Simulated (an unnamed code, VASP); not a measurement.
# Two plane-wave programs on Na

```
Na
1.0
     0.00000    3.21951    3.21951
     3.21951    0.00000    3.21951
     3.21951    3.21951    0.00000
Na
2
Direct
  0.00000 0.00000 0.00000
  0.25000 0.25000 0.25000
```

Alike in both runs: task relaxation of cell and atoms; functional PBE; k mesh 10 × 10 × 10; occupations fermi-dirac, width 0.03 eV; no spin polarisation.

|  | VASP | unnamed code |
| --- | --- | --- |
| version | VASP 6.6.1 | unnamed code |
| potentials or method | VASP PAW PBE potentials, release 64 (Na_pv) | PAW with the unnamed code's default frozen-core files, scalar-relativistic |
| plane-wave cutoff (eV) | 600 | 420 |
| valence electrons in the cell | 14 | 18 |

VASP gave:

| Quantity | Value |
| --- | --- |
| relaxed volume (Å³/atom) | 52.76 |
| relaxed cell length with the largest relative difference (Å) | 5.304 |

Estimate the unnamed code's values.

relaxed volume (Å³/atom): 54.33; relaxed cell length with the largest relative difference (Å): 5.356.

VASP's potentials hold 14 valence electrons a cell and the unnamed code's 18, so a difference there can come from the potentials and not from the codes.

Noted on VASP's run: the volume moved by over 15 %.
